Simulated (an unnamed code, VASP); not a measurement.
## SrMg26O27 in VASP and in the unnamed code

```
Sr Mg O
1.0
     0.00000    6.32550    6.32550
     6.32550    0.00000    6.32550
     6.32550    6.32550    0.00000
Sr Mg O
1 26 27
Cartesian
  0.0000 0.0000 0.0000
  2.1085 2.1085 0.0000
  4.2170 4.2170 0.0000
  2.1085 0.0000 2.1085
  4.2170 2.1085 2.1085
  6.3255 4.2170 2.1085
  4.2170 0.0000 4.2170
  6.3255 2.1085 4.2170
  8.4340 4.2170 4.2170
  0.0000 2.1085 2.1085
  2.1085 4.2170 2.1085
  4.2170 6.3255 2.1085
  2.1085 2.1085 4.2170
  4.2170 4.2170 4.2170
  6.3255 6.3255 4.2170
  4.2170 2.1085 6.3255
  6.3255 4.2170 6.3255
  8.4340 6.3255 6.3255
  0.0000 4.2170 4.2170
  2.1085 6.3255 4.2170
  4.2170 8.4340 4.2170
  2.1085 4.2170 6.3255
  4.2170 6.3255 6.3255
  6.3255 8.4340 6.3255
  4.2170 4.2170 8.4340
  6.3255 6.3255 8.4340
  8.4340 8.4340 8.4340
  2.1085 2.1085 2.1085
  4.2170 4.2170 2.1085
  6.3255 6.3255 2.1085
  4.2170 2.1085 4.2170
  6.3255 4.2170 4.2170
  8.4340 6.3255 4.2170
  6.3255 2.1085 6.3255
  8.4340 4.2170 6.3255
  10.5425 6.3255 6.3255
  2.1085 4.2170 4.2170
  4.2170 6.3255 4.2170
  6.3255 8.4340 4.2170
  4.2170 4.2170 6.3255
  6.3255 6.3255 6.3255
  8.4340 8.4340 6.3255
  6.3255 4.2170 8.4340
  8.4340 6.3255 8.4340
  10.5425 8.4340 8.4340
  2.1085 6.3255 6.3255
  4.2170 8.4340 6.3255
  6.3255 10.5425 6.3255
  4.2170 6.3255 8.4340
  6.3255 8.4340 8.4340
  8.4340 10.5425 8.4340
  6.3255 6.3255 10.5425
  8.4340 8.4340 10.5425
  10.5425 10.5425 10.5425
```

Alike in both runs: task electric field gradients; functional PBE; k mesh 3 × 3 × 3; occupations fermi-dirac, width 0.01 eV; no spin polarisation.

```csv
,VASP,unnamed code
version,VASP 6.6.1,unnamed code
potentials or method,"VASP PAW PBE potentials, release 64 (Sr_sv, Mg, O)","plane-wave PAW, scalar-relativistic"
plane-wave cutoff (eV),520,420
valence electrons in the cell,224,432
```

```csv
,VASP,unnamed code,unnamed code less VASP
gap on the k mesh at the Fermi level (eV),4.39,4.41,+0.020
pressure (GPa),11.0,11.4,+0.41
rms of the force components (eV/Å),0.892,0.852,-0.0399
size of Vzz on the site where it differs most (V/Å²),0.3,0.7,+0.38
```

Atom by atom the forces differ by 0.040 eV/Å (rms over components). VASP's potentials hold 224 valence electrons a cell and the unnamed code's 432, so a difference there can come from the potentials and not from the codes.

Run times:

- unnamed code: 77 s of wall time on 1 thread of an Arm Neoverse V2, started by `dft run input.yaml --threads 1 --pin off --max-ram 3072MiB --backend cpu --events-out ev --progress --plain --runs-dir out`.

Each run was timed once on a host shared with other jobs, which can slow it. A run may also have computed things that aren't shown. The unnamed code was a development build.
